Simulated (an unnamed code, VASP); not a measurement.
This is a calculation of CoSi for the unnamed code.

input.yaml

```yaml
crystal:
  lattice:
    - [4.438, 0.0, 0.0]
    - [0.0, 4.438, 0.0]
    - [0.0, 0.0, 4.438]
  atoms:
    - { symbol: Co, position: [0.86, 0.64, 0.36], spin: 3.0 }
    - { symbol: Co, position: [0.64, 0.36, 0.86], spin: 3.0 }
    - { symbol: Co, position: [0.36, 0.86, 0.64], spin: 3.0 }
    - { symbol: Co, position: [0.14, 0.14, 0.14], spin: 3.0 }
    - { symbol: Si, position: [0.157, 0.343, 0.657] }
    - { symbol: Si, position: [0.343, 0.657, 0.157] }
    - { symbol: Si, position: [0.657, 0.157, 0.343] }
    - { symbol: Si, position: [0.843, 0.843, 0.843] }
hamiltonian:
  xc: pbesol
  pseudopotentials: { kind: paw }
magnetization:
  spin_polarized: true
  initial_magnetization: 12.0
  spin_locking: { lock_magnetization: hard }
kpoints:
  mp_grid: { grid: [5, 5, 5] }
scf:
  occupations: { method: fermi_dirac, width: 0.05 }
  lower_state_search: "off"
output:
  forces: true
  stress: true
  eigenvalues: true
```

Potentials or basis: unnamed-code PAW.

The run is started by

```console
$ dft run input.yaml --threads 4 --pin off --max-ram 11264MiB --backend cpu --events-out ev --progress --plain --runs-dir out
```

Task: Set up the same calculation for VASP 6.6.1. Potentials there: VASP PAW PBE potentials, release 64 (Co_sv, Si).

Result: As run (the cutoff follows the program's own potentials):

Contents of INCAR:

```
SYSTEM = CoSi
PREC = Accurate
ENCUT = 690
EDIFF = 1E-6
ISMEAR = -1
SIGMA = 0.05
LREAL = .FALSE.
LASPH = .TRUE.
NELM = 200
ALGO = Normal
ISIF = 2
LWAVE = .FALSE.
LCHARG = .FALSE.
ISPIN = 2
MAGMOM = 3 3 3 3 0 0 0 0
LORBIT = 11
NUPDOWN = 12.0
LMAXMIX = 4
GGA = PS
NBANDS = 56
GGA_COMPAT = .FALSE.
```

KPOINTS

```
Automatic mesh
0
G
  5 5 5
  0 0 0
```

POSCAR

```
CoSi
1.0
    4.4380000000      0.0000000000      0.0000000000
    0.0000000000      4.4380000000      0.0000000000
    0.0000000000      0.0000000000      4.4380000000
Co Si
4 4
Direct
    0.8600000000      0.6400000000      0.3600000000
    0.6400000000      0.3600000000      0.8600000000
    0.3600000000      0.8600000000      0.6400000000
    0.1400000000      0.1400000000      0.1400000000
    0.1570000000      0.3430000000      0.6570000000
    0.3430000000      0.6570000000      0.1570000000
    0.6570000000      0.1570000000      0.3430000000
    0.8430000000      0.8430000000      0.8430000000
```

Potentials or basis: VASP PAW PBE potentials, release 64 (Co_sv, Si).

Command:

```bash
$ cat potpaw_PBE.64/Co_sv/POTCAR potpaw_PBE.64/Si/POTCAR > POTCAR
$ mpirun -np 1 vasp_std > vasp.out
```

Both were run:

|  | VASP | unnamed code | unnamed code less VASP |
| --- | --- | --- | --- |
| rms of the force components (eV/Å) | 0.368 | 0.365 | -0.0028 |
| net moment per atom (μB) | 1.50 | 1.50 | 0.000 |
| size of the moment on the site where the two differ most (μB) | 2.25 | 2.27 | +0.024 |

VASP's potentials were made for PBE, not for PBEsol. Site moments also hang on the region over which each program counts them. Atom by atom the forces differ by 0.003 eV/Å (rms over components).

Time and hardware:

|  | unnamed code | VASP |
| --- | --- | --- |
| wall time | 3.3 s | not given |
| run on | 4 threads | 1 core |
| processor | Arm Neoverse V2 | AMD EPYC 7R13 (Zen 3) |
| launch command | `dft run input.yaml --threads 4 --pin off --max-ram 11264MiB --backend cpu --events-out ev --progress --plain --runs-dir out` | `mpirun -np 1 vasp_std > vasp.out` |

Each run was timed once on a shared host, so it is rough. A time includes anything else that the run computed. The unnamed code was a development build.
